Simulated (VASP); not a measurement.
Al12N, 13 atoms in the cell. The cell holds a slab with vacuum, 13 atoms: a = 5.714 Å, b = 5.714 Å, c = 20.102 Å, α = 90.00°, β = 90.00°, γ = 120.00°. 

```yaml
Program: VASP 6.6.1
Task: single point
Functional: PBE
Potentials_or_basis: VASP PAW PBE potentials, release 64 (Al, N)
Cutoff: 520 eV
k_mesh: 6 × 6 × 1
Occupations: gaussian, width 0.1 eV
Spin: no spin polarisation
Dipole_correction: yes
Further_INCAR_settings: ALGO = Normal; EDIFF = 1e-06; NBANDS = 32
```

Potentials or basis: VASP PAW PBE potentials, release 64 (Al, N).

Command:

```console
$ cat potpaw_PBE.64/Al/POTCAR potpaw_PBE.64/N/POTCAR > POTCAR
$ mpirun -np 1 vasp_std > vasp.out
```

Hardware: 1 thread of Intel(R) Xeon(R) Platinum 8488C (Sapphire Rapids), with other jobs on the host.

Q: Estimate the wall time of this run.

A: It took 15 min on 1 thread of Intel(R) Xeon(R) Platinum 8488C (Sapphire Rapids), on a shared host, peak memory 0.72 GiB. Counts: scf iterations 28, k points 20.
